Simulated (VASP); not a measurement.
Wanted: the native input for a VASP 6.6.1 run.

| Quantity | Value |
| --- | --- |
| Task | single point |
| Functional | LDA |
| Potentials or basis | VASP PAW LDA potentials, release 64 (Th) |
| Cutoff | 500 eV |
| k mesh | 10 × 10 × 10 |
| Occupations | methfessel-paxton, width 0.01 eV |
| Spin | no spin polarisation |
| Dipole correction | no |
| Further INCAR settings | ALGO = Normal; EDIFF = 1e-06; NBANDS = 12 |

The structure of Th lies in POSCAR:

```
Th
1.0
   -2.0550000000      2.0550000000      2.0550000000
    2.0550000000     -2.0550000000      2.0550000000
    2.0550000000      2.0550000000     -2.0550000000
Th
1
Direct
    0.0000000000      0.0000000000      0.0000000000
```

This isn't the form of Th at room conditions, which is fcc.

The input as run:

INCAR

```
SYSTEM = Th
PREC     = Accurate       ! precision mode
ENCUT    = 500            ! plane-wave cutoff, eV
EDIFF    = 1E-6           ! SCF threshold, eV
ISMEAR   = 1              ! smearing method
SIGMA    = 0.01           ! smearing width, eV
LREAL    = .FALSE.        ! projectors in reciprocal space
LASPH    = .TRUE.         ! aspherical terms in the spheres
NELM     = 200            ! most SCF steps
ALGO     = Normal         ! electronic algorithm
ISIF     = 2              ! what is computed and relaxed
LWAVE    = .FALSE.        ! write WAVECAR
LCHARG   = .FALSE.        ! write CHGCAR
GGA      = CA             ! functional
NBANDS   = 12             ! bands
GGA_COMPAT= .FALSE.      
LMAXMIX  = 6              ! l up to which the mixer works
```

KPOINTS

```
Automatic mesh
0
G
  10 10 10
  0 0 0
```

Potentials or basis: VASP PAW LDA potentials, release 64 (Th).

Launch:

```console
$ cat potpaw_LDA.64/Th/POTCAR > POTCAR
$ mpirun -np 1 vasp_std > vasp.out
```

It gave:

```yaml
Pressure: -7.2 GPa
Band_gap_on_the_k_mesh: zero (bands 6 and 7 overlap by 1.31 eV)
```

Caveat: the cell stands under tension; spin-orbit coupling is left out, which moves the levels of the heavy elements.

Run time: 30 s on 1 thread of Intel Xeon 8259CL, with other jobs on the host, peak memory 0.16 GiB.
